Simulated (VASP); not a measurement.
Here is a VASP 6.6.1 calculation.

POSCAR

```
CsBr
1.0
    0.0000000000      3.6569616476      3.6569616476
    3.6569616476      0.0000000000      3.6569616476
    3.6569616476      3.6569616476      0.0000000000
Cs Br
1 1
Direct
    0.0000000000      0.0000000000      0.0000000000
    0.5000000000      0.5000000000      0.5000000000
```

Contents of INCAR.step1:

```
SYSTEM = CsBr
  PREC = Accurate
  ENCUT = 500
  EDIFF = 1E-8
  ISMEAR = 0
  SIGMA = 0.01
  LREAL = .FALSE.
  LASPH = .TRUE.
  NELM = 80
  ALGO = Normal
  LWAVE = .TRUE.
  LCHARG = .FALSE.
  METAGGA = R2SCAN
  LMIXTAU = .TRUE.
```

INCAR.step2

```
SYSTEM = CsBr
  PREC = Accurate
  ENCUT = 500
  EDIFF = 1E-8
  ISMEAR = 0
  SIGMA = 0.01
  LREAL = .FALSE.
  LASPH = .TRUE.
  NELM = 1
  ALGO = Exact
  LWAVE = .TRUE.
  LCHARG = .FALSE.
  METAGGA = R2SCAN
  LMIXTAU = .TRUE.
  NBANDS = 64
  LOPTICS = .TRUE.
  ISTART = 1
```

File INCAR.step3:

```
SYSTEM = CsBr
  PREC = Accurate
  ENCUT = 500
  EDIFF = 1E-8
  ISMEAR = 0
  SIGMA = 0.01
  LREAL = .FALSE.
  LASPH = .TRUE.
  ALGO = EVGW0
  LWAVE = .FALSE.
  LCHARG = .FALSE.
  METAGGA = R2SCAN
  LMIXTAU = .TRUE.
  NELMGW = 1
  NBANDS = 64
  ENCUTGW = 100.0
  NOMEGA = 96
  PRECFOCK = Fast
  ISTART = 1
  NBANDSGW = 16
  OMEGAMAX = 20
```

Contents of KPOINTS:

```
Automatic mesh
0
G
  4 4 4
  0 0 0
```

Potentials or basis: VASP PAW PBE potentials, release 64 (Cs_sv_GW, Br_GW).

Launch:

```bash
$ cat potpaw_PBE.64/Cs_sv_GW/POTCAR potpaw_PBE.64/Br_GW/POTCAR > POTCAR
$ cp INCAR.step1 INCAR
$ mpirun -np 1 vasp_std > vasp.out
$ cp INCAR.step2 INCAR
$ mpirun -np 1 vasp_std > vasp.out
$ cp INCAR.step3 INCAR
$ mpirun -np 1 vasp_std > vasp.out
```

Predict the quasiparticle gap.

6.66 eV.

What does it give for the least direct quasiparticle gap?

6.66 eV.

Estimate the band gap of the starting levels on the mesh.

4.90 eV.

What does it give for the least direct gap of the starting levels on the mesh?

4.90 eV.

Caveat: the k points lie up to 0.37 Å⁻¹ apart; bands, screening cutoff and mesh are small and nothing is extrapolated, so the quasiparticle values aren't converged; the structure was generated, so it needn't be the stable form of CsBr; spin-orbit coupling is left out, which moves the levels of the heavy elements.

The VASP run behind this (2 atoms in its input) took 6.2 min of wall time on one MPI rank of Intel Xeon 6975P-C (Granite Rapids). The host was shared, so the time is rough.
